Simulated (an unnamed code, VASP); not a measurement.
**SiO2: VASP beside the unnamed code**

```xyz
3
Lattice="1.3412 0.7743 4.3802 -1.3412 0.7743 4.3802 0.0000 -1.5486 4.3802" Properties=species:S:1:pos:R:3 pbc="T T T"
Si    0.0000    0.0000    0.0000
O     0.0000    0.0000    3.2851
O     0.0000    0.0000    9.8554
```

Change from the starting cell: ordered vacancies on the cation sites of rock salt (R-3m, No. 166).

Alike in both runs: task relaxation of cell and atoms; functional PBE; k mesh 6 × 6 × 6; occupations gaussian, width 0.1 eV; no spin polarisation.

|  | VASP | unnamed code |
| --- | --- | --- |
| version | VASP 6.6.1 | unnamed code |
| potentials or method | VASP PAW PBE potentials, release 64 (Si, O_h) | scalar-relativistic, plane waves, PAW |
| plane-wave cutoff (eV) | 1340 | 420 |
| valence electrons in the cell | 16 | 16 |

```csv
,VASP,unnamed code,unnamed code less VASP
"gap on the k mesh at the Fermi level, each at its own relaxed structure (eV)",6.22,6.23,+0.006
relaxed volume (Å³/atom),11.04,10.91,-0.132
relaxed length of the cell vector where the two differ most in proportion (Å),5.470,5.415,-0.0552
```

The k mesh is coarse, so the values compare programs but aren't converged. Noted on VASP's run: the volume moved by over 15 %.

Run times:

|  | VASP | unnamed code |
| --- | --- | --- |
| wall time | not given | 8 s |
| run on | 1 core | 1 thread |
| processor | Intel Xeon Platinum 8375C (Ice Lake) | Intel Xeon 6975P-C (Granite Rapids) |
| launch command | `mpirun -np 1 vasp_std > vasp.out` | `dft run input.yaml --threads 1 --pin off --max-ram 2560MiB --backend cpu --events-out ev --progress --plain --runs-dir out` |

Each run was timed once on a host shared with other jobs, which can slow it. The unnamed code's time covers its whole relaxation, of 15 steps. The unnamed code was a development build.
